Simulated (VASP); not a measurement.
Here is a VASP 6.6.1 calculation.

File POSCAR:

```
SnSe2
1.0
    3.8351924853      0.0000000000      0.0000000000
   -1.9175962427      3.3213741206      0.0000000000
    0.0000000000      0.0000000000     30.0650267632
Sn Se
1 2
Direct
    0.0000000000      0.0000000000      0.2993511388
    0.3333333333      0.6666666667      0.3516920290
    0.6666666667      0.3333333333      0.2470102487
```

INCAR.step1

```
  PREC = Accurate
  ENCUT = 520
  EDIFF = 1E-5
  ISMEAR = 0
  SIGMA = 0.01
  LREAL = False
  LASPH = True
  NELM = 100
  ALGO = Normal
  ISIF = 2
  LWAVE = True
  LDIPOL = True
  IDIPOL = 3
  DIPOL = 0.5 0.5 0.299
  GGA = PE
  NBANDS = 20
```

INCAR.step2

```
  PREC = Accurate
  ENCUT = 520
  EDIFF = 1E-6
  ISMEAR = 0
  SIGMA = 0.01
  LREAL = False
  LASPH = True
  NELM = 100
  ALGO = Normal
  ISIF = 2
  LWAVE = False
  LCHARG = True
  LDIPOL = True
  IDIPOL = 3
  DIPOL = 0.5 0.5 0.299
  GGA = PE
  LHFCALC = True
  HFSCREEN = 0.2079
  PRECFOCK = Normal
  LELF = True
  LVHAR = True
  LVACPOTAV = True
  ISTART = 1
  NBANDS = 20
```

File KPOINTS:

```
regular mesh
0
Gamma
  6 6 1
```

Potentials or basis: VASP PAW PBE potentials, release 64 (Sn_d, Se).

Command:

```sh
$ cat potpaw_PBE.64/Sn_d/POTCAR potpaw_PBE.64/Se/POTCAR > POTCAR
$ cp INCAR.step1 INCAR
$ mpirun -np 1 vasp_std > vasp.out
$ cp INCAR.step2 INCAR
$ mpirun -np 1 vasp_std > vasp.out
```

Task: Predict the band gap on the k mesh.

Result: 1.51 eV (least direct gap 1.85 eV).

Task: Predict the largest force.

Result: 0.177 eV/Å.

Forces in eV/Å, atoms in the order of the input:
```
Sn   0.000  0.000  0.000
Se   0.000  0.000 -0.177
Se   0.000  0.000  0.177
```

Caveat: the PAW data sets were made with another functional, which shifts forces and pressure a little; spin-orbit coupling is left out, which moves the levels of the heavy elements.

Time and hardware: the HSE06 single point behind this (3 atoms in its input) needed 49 min (wall time) on one MPI rank of virtual AMD Turin. The host was shared with other jobs.
